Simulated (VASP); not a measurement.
The system is CrN.

```
CELL_PARAMETERS angstrom
2.50869 0.00000 0.00000
0.00000 2.50869 0.00000
0.00000 0.00000 2.50869
ATOMIC_POSITIONS crystal
Cr 0.50000 0.50000 0.50000
N 0.00000 0.00000 0.00000
```

| Item | Value |
| --- | --- |
| Program | VASP 6.6.1 |
| Task | relaxation of cell and atoms |
| Functional | r2SCAN |
| Potentials or basis | VASP PAW PBE potentials, release 64 (Cr_pv, N) |
| Cutoff | 660 eV |
| k mesh | 11 × 11 × 11 |
| Occupations | fermi-dirac, width 0.05 eV |
| Spin | collinear spin, ferromagnetic start |
| Starting moments | [3.0, 0.0] μB |
| Hubbard terms | Cr d U = 8.0 eV |

At the start: pressure 72.4 GPa; volume 7.89 Å³/atom.

**Question.** Where does the relaxation end?

**Answer.** Over 18 steps the energy falls by 424.9 meV/atom and the volume is 10.33 Å³/atom (+30.9 %); space group Pm-3m (No. 221, to 0.1 Å) before and after; moment 3.00 μB per cell.

The path:
| step | energy change (eV) | largest force (eV/Å) | pressure (GPa) | volume (Å³) |
| --- | --- | --- | --- | --- |
| 1 | 0.0000 | 0.0000 | 72.36 | 15.79 |
| 2 | -0.5355 | 0.0000 | -17.46 | 25.42 |
| 3 | -0.8498 | 0.0000 | -0.23 | 20.69 |
| 4 | -0.8499 | 0.0000 | 0.50 | 20.59 |
| 5 | -0.8499 | 0.0000 | 0.49 | 20.59 |
| 6 | -0.8499 | 0.0000 | 0.48 | 20.59 |
| 7 | -0.8499 | 0.0000 | 0.48 | 20.59 |
| 8 | -0.8499 | 0.0000 | 0.48 | 20.59 |
| 9 | -0.8499 | 0.0000 | 0.48 | 20.59 |
| 10 | -0.8499 | 0.0000 | 0.48 | 20.59 |
| 11 | -0.8499 | 0.0000 | 0.47 | 20.59 |
| 12 | -0.8499 | 0.0000 | 0.47 | 20.59 |
| 13 | -0.8499 | 0.0000 | 0.46 | 20.59 |
| 14 | -0.8499 | 0.0000 | 0.43 | 20.60 |
| 15 | -0.8499 | 0.0000 | 0.39 | 20.60 |
| 16 | -0.8499 | 0.0000 | 0.30 | 20.61 |
| 17 | -0.8499 | 0.0000 | 0.24 | 20.63 |
| 18 | -0.8499 | 0.0000 | 0.01 | 20.66 |

Final structure:
```yaml
crystal:
  lattice:
    - [2.74405, 0.00000, 0.00000]
    - [0.00000, 2.74405, 0.00000]
    - [0.00000, 0.00000, 2.74405]
  atoms:
    - { symbol: Cr, position: [0.50000, 0.50000, 0.50000] }
    - { symbol: N, position: [0.00000, 0.00000, 0.00000] }
```

Caveat: the volume moved by over 15 % at a fixed basis, so the end points are rough; the PAW data sets were made with another functional, which shifts forces and pressure a little; a cell with one magnetic atom can't hold antiferromagnetic order, which such compounds often take.

Time and hardware: the r2SCAN+U cell relaxation behind this (2 atoms in its input) needed 33 min of wall time on one MPI rank of virtual AMD Turin. Launch command: `mpirun -np 1 vasp_std > vasp.out`. The host was shared with other jobs.
